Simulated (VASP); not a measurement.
# CaOs (P2/m) in VASP: single point with PBE

Aim: the single point of CaOs with PBE.

Program: VASP 6.6.1. These are calculated values, not measurements. Logs are shortened: lines on timing, memory, paths and dates and some standing lists are left out, and cuts for length are marked.

### 1 The cell of the first run

The structure is monoclinic, space group P2/m (No. 10). The conventional cell has a = 2.878 Å, b = 4.787 Å, c = 5.914 Å, α = 90.00°, β = 98.10°, γ = 90.00°. Within 3.6 Å of Ca (site symmetry 2/m) lie 8 Os at 2.76 to 3.35 Å and 6 Ca at 2.88 to 3.47 Å. Within 3.8 Å of Ca (site symmetry 2/m) lie 6 Ca at 2.88 to 3.47 Å and 8 Os at 3.18 to 3.52 Å. Os (site symmetry m) has 5 Os at 2.57 to 3.70 Å and 8 Ca at 2.76 to 3.52 Å within 3.7 Å.

### 2 Single point, PBE

File INCAR:

```
PREC = Accurate
ENCUT = 520
EDIFF = 1E-6
ISMEAR = 0
SIGMA = 0.1
LREAL = F
LASPH = T
NELM = 60
ALGO = Fast
ISIF = 2
LWAVE = F
LCHARG = F
GGA = PE
NBANDS = 26
```

File KPOINTS:

```
regular mesh
0
Gamma
  16 10 8
```

File POSCAR:

```
CaOs
1.0
    2.8784325293      0.0000000000     -0.0045712193
    0.0000000000      4.7868343156      0.0000000000
   -0.8242088672      0.0000000000      5.8561353271
Ca Os
2 2
Direct
    0.0000000000      0.0000000000      0.0000000000
    0.5000000000      0.0000000000      0.5000000000
    0.2266282216      0.5000000000      0.8086673249
    0.7733717784      0.5000000000      0.1913326751
```

Potentials or basis: VASP PAW PBE potentials, release 64 (Ca_sv, Os).

Run with:

```console
$ cat potpaw_PBE.64/Ca_sv/POTCAR potpaw_PBE.64/Os/POTCAR > POTCAR
$ mpirun -np 1 vasp_std > vasp.out
```

OUTCAR:

```text
PREC = Accurate
   ENCUT = 520
   EDIFF = 1E-6
   ISMEAR = 0
   LREAL = F
   LASPH = T
   NELM = 60
   ISIF = 2
   GGA = PE

 ion  position               nearest neighbor table
   1  0.000  0.000  0.000-   3 2.76   4 2.76   3 2.76   4 2.76   2 3.10   2 3.10
   2  0.500  0.000  0.500-   1 3.10   1 3.10   4 3.18   3 3.18   4 3.18   3 3.18
   3  0.227  0.500  0.809-   4 2.57   1 2.76   1 2.76   4 2.77   2 3.18   2 3.18
   4  0.773  0.500  0.191-   3 2.57   1 2.76   1 2.76   3 2.77   2 3.18   2 3.18

  LATTYP: Found a simple monoclinic cell.
 ALAT       =     2.8784361591
 B/A-ratio  =     1.6629982571
 C/A-ratio  =     2.0545363224
 COS(beta)  =    -0.1409416326

  Lattice vectors:

 A1 = (   2.8784325293,   0.0000000000,  -0.0045712193)
 A2 = (   0.0000000000,   4.7868343156,   0.0000000000)
 A3 = (  -0.8242088672,   0.0000000000,   5.8561353271)

Analysis of symmetry for initial positions (statically):
=====================================================================
 Subroutine PRICEL returns:
 Original cell was already a primitive cell.

 Routine SETGRP: Setting up the symmetry group for a
 simple monoclinic supercell.

 Subroutine GETGRP returns: Found  4 space group operations
 (whereof  4 operations were pure point group operations)
 out of a pool of  4 trial point group operations.

The static configuration has the point symmetry C_2h.

Analysis of symmetry for dynamics (positions and initial velocities):
=====================================================================
 Subroutine PRICEL returns:
 Original cell was already a primitive cell.

 Routine SETGRP: Setting up the symmetry group for a
 simple monoclinic supercell.

 Subroutine GETGRP returns: Found  4 space group operations
 (whereof  4 operations were pure point group operations)
 out of a pool of  4 trial point group operations.

The dynamic configuration has the point symmetry C_2h.

 Subroutine INISYM returns: Found  4 space group operations
 (whereof  4 operations are pure point group operations),
 and found     1 'primitive' translations

----------------------------------------------------------------------------------------

[... 92 lines left out ...]
   LSORBIT =      F    spin-orbit coupling
   LASPH  =      T    aspherical Exc in radial PAW
   ENCUT  =  520.0 eV  38.22 Ry    6.18 a.u.   5.35  8.90 11.00*2*pi/ulx,y,z
   NELM   =     60;   NELMIN=  2; NELMDL= -5     # of ELM steps
   EDIFF  = 0.1E-05   stopping-criterion for ELM
   LREAL  =      F    real-space projection
   EDIFFG = 0.1E-04   stopping-criterion for IOM
   NSW    =      0    number of steps for IOM
   IBRION =     -1    ionic relax: 0-MD 1-quasi-New 2-CG
   NFREE  =      0    steps in history (QN), initial steepest desc. (CG)
   ISIF   =      2    stress and relaxation
   ISYM   =      2    0-nonsym 1-usesym 2-fastsym
   POTIM  = 0.5000    time-step for ionic-motion
   TEBEG  =    0.0;   TEEND  =   0.0 temperature during run
   PSTRESS=    0.0 pullay stress
   NELECT =      36.0000    total number of electrons
   NUPDOWN=      -1.0000    fix difference up-down
   EMIN   =  10.00;   EMAX   =-10.00  energy-range for DOS
   EFERMI =   0.00;   METHOD = LEGACY
   ISMEAR =     0;   SIGMA  =   0.10  broadening in eV -4-tet -1-fermi 0-gaus
   EFERMI_NEDOS =   21; number of points for ismear=-14 and -15
   IALGO  =     68    algorithm
   IMIX   =      4    mixing-type and parameters
     AMIX     =   0.40;   BMIX     =  1.00
     AMIX_MAG =   1.60;   BMIX_MAG =  1.00
  volume/ion in A,a.u.               =      20.17       136.10
  Fermi-wavevector in a.u.,A,eV,Ry     =   1.251035  2.364114 21.294327  1.565089
  Thomas-Fermi vector in A             =   2.385001
   LORBIT       =      0    0 simple, 1 ext, 2 COOP (PROOUT), +10 PAW based schemes
   GGA     = PE    functional components
   LHFCALC =     F    Hartree Fock is set to
   AEXX    =    0.0000 exact exchange contribution
   IVDW    =     0    specifies the selected vdW correction
   LEPSILON=     F    determine dielectric tensor
   LRPA    =     F    only Hartree local field effects (RPA)
 non-spin polarized calculation
 RMM-DIIS sequential band-by-band and
 Gauss-broadening in eV      SIGMA  =   0.10
  energy-cutoff  :      520.00
  volume of cell :       80.67
 maximum number of plane-waves:      2198
 NGX is ok and might be reduce to    24
   NGX = 11   NGY = 17   NGZ = 21

 number of electron      35.9999999 magnetization

 Free energy of the ion-electron system (eV)
  ---------------------------------------------------
  ext. energy  EPLUGINS =         0.00000000
  ---------------------------------------------------
  free energy    TOTEN  =       -23.61381992 eV

  energy without entropy =      -23.59476238  energy(sigma->0) =      -23.60429115

 E-fermi :   4.9828     XC(G=0): -11.0897

 val. band max:        4.9804352752   @ k =  -0.1250   0.4000   0.2500
 cond. band min:       4.9844306273   @ k =   0.1250   0.4000   0.1250
 fundamental gap:      0.0039953522
 Fermi energy:         4.9827715396

 k-point     1 :       0.0000    0.0000    0.0000
  band No.  band energies     occupation
      1     -35.6372      2.00000
      2     -34.9822      2.00000
      3     -16.9470      2.00000
      4     -16.4870      2.00000
      5     -16.2661      2.00000
      6     -16.0432      2.00000
[... 685 lines left out ...]
     25       8.9462      0.00000
     26       9.5402      0.00000

 [... further k-points ...]

------------------------ aborting loop because EDIFF is reached ----------------------------------------

  FORCE on cell =-STRESS in cart. coord.  units (eV):
  Direction    XX          YY          ZZ          XY          YZ          ZX
  --------------------------------------------------------------------------------------
  -------------------------------------------------------------------------------------
  Total        0.1093165      0.0137946      0.0297691      0.0000000      0.0000000     -0.0349201
  in kB        2.1710895      0.2739680      0.5912317      0.0000000      0.0000000     -0.6935337
  external PRESSURE =       1.0120964 kB  Pullay stress =       0.0000000 kB

 VOLUME and BASIS-vectors are now :
 -----------------------------------------------------------------------------
  energy-cutoff  :      520.00
  volume of cell :       80.67
      direct lattice vectors                 reciprocal lattice vectors
     2.878432529  0.000000000 -0.004571219     0.347488973  0.000000000  0.048906570
     0.000000000  4.786834316  0.000000000     0.000000000  0.208906332  0.000000000
    -0.824208867  0.000000000  5.856135327     0.000271245  0.000000000  0.170799257

 POSITION                                       TOTAL-FORCE (eV/Angst)
 -----------------------------------------------------------------------------------
      0.00000      0.00000      0.00000         0.000000     -0.000000      0.000000
      1.02711      0.00000      2.92578         0.000000     -0.000000      0.000000
     -0.01418      2.39342      4.73463         0.015905      0.000000      0.015819
      2.06840      2.39342      1.11693        -0.015905     -0.000000     -0.015819
 -----------------------------------------------------------------------------------
    total drift:                                0.000000     -0.000000      0.000000

  FREE ENERGIE OF THE ION-ELECTRON SYSTEM (eV)
  ---------------------------------------------------
  free  energy   TOTEN  =       -23.6138199212 eV

  energy  without entropy=      -23.5947623771  energy(sigma->0) =      -23.60429115
```

OSZICAR:

```text
N       E                     dE             d eps       ncg     rms          rms(c)
DAV:   1     0.307903894646E+03    0.30790E+03   -0.17545E+04 20592   0.136E+03
DAV:   2    -0.159191838289E+01   -0.30950E+03   -0.29988E+03 20910   0.414E+02
DAV:   3    -0.254174488620E+02   -0.23826E+02   -0.22837E+02 37438   0.886E+01
[... 11 lines left out ...]
RMM:  15    -0.236138070351E+02   -0.18745E-04   -0.17632E-04 36953   0.451E-02    0.615E-03
RMM:  16    -0.236138143088E+02   -0.72738E-05   -0.76849E-05 34661   0.282E-02    0.352E-03
RMM:  17    -0.236138177944E+02   -0.34856E-05   -0.32689E-05 31066   0.180E-02    0.213E-03
RMM:  18    -0.236138192162E+02   -0.14218E-05   -0.14012E-05 27719   0.119E-02    0.289E-03
RMM:  19    -0.236138199212E+02   -0.70501E-06   -0.57704E-06 24037   0.888E-03
   1 F= -.23613820E+02 E0= -.23604291E+02  d E =-.190575E-01
```

stdout:

```text
POSCAR found type information on POSCAR CaOs
 POSCAR found :  2 types and       4 ions
 scaLAPACK will be used
 LDA part: xc-table for (Slater+PW92), standard interpolation
 POSCAR, INCAR and KPOINTS ok, starting setup
 FFT: planning ... GRIDC
 FFT: planning ... GRID_SOFT
 FFT: planning ... GRID
 WAVECAR not read
 entering main loop
WARNING in EDDRMM: call to ZHEGV failed, returncode =   8  4     16
WARNING in EDDRMM: call to ZHEGV failed, returncode =   8  4     12
WARNING in EDDRMM: call to ZHEGV failed, returncode =   6  3     11
WARNING in EDDRMM: call to ZHEGV failed, returncode =   6  3     23
WARNING in EDDRMM: call to ZHEGV failed, returncode =   6  3     11
WARNING in EDDRMM: call to ZHEGV failed, returncode =   6  3     21
WARNING in EDDRMM: call to ZHEGV failed, returncode =   8  4     23
WARNING in EDDRMM: call to ZHEGV failed, returncode =   8  4     22
WARNING in EDDRMM: call to ZHEGV failed, returncode =   8  4     12
WARNING in EDDRMM: call to ZHEGV failed, returncode =   6  3     15
[... 4 lines left out ...]
WARNING in EDDRMM: call to ZHEGV failed, returncode =   6  3     12
WARNING in EDDRMM: call to ZHEGV failed, returncode =   6  3     16
WARNING in EDDRMM: call to ZHEGV failed, returncode =   6  3     14
WARNING in EDDRMM: call to ZHEGV failed, returncode =   8  4     10
WARNING in EDDRMM: call to ZHEGV failed, returncode =   8  4     11
WARNING in EDDRMM: call to ZHEGV failed, returncode =   6  3     11
WARNING in EDDRMM: call to ZHEGV failed, returncode =   6  3     23
WARNING in EDDRMM: call to ZHEGV failed, returncode =   8  4     18
WARNING in EDDRMM: call to ZHEGV failed, returncode =   8  4     12
WARNING in EDDRMM: call to ZHEGV failed, returncode =   8  4     13
```

Run time: 8.3 min. Hardware: 1 thread of Intel Xeon 6975P-C (Granite Rapids), shared host; peak memory 0.79 GiB.

What came out:

```
Free energy            : -23.6138 eV
Pressure               : 0.1 GPa
Largest force          : 0.022 eV/Å
Band gap on the k mesh : zero (bands 18 and 19 overlap by 0.99 eV)
```

Forces in eV/Å, atoms in the order of the input:
```
Ca   0.000  0.000  0.000
Ca   0.000  0.000  0.000
Os   0.016  0.000  0.016
Os  -0.016  0.000 -0.016
```

Stress tensor (GPa, compression positive):
```
 0.22  0.00 -0.07
 0.00  0.03  0.00
-0.07  0.00  0.06
```

Caveat: spin-orbit coupling is left out, which moves the levels of the heavy elements.
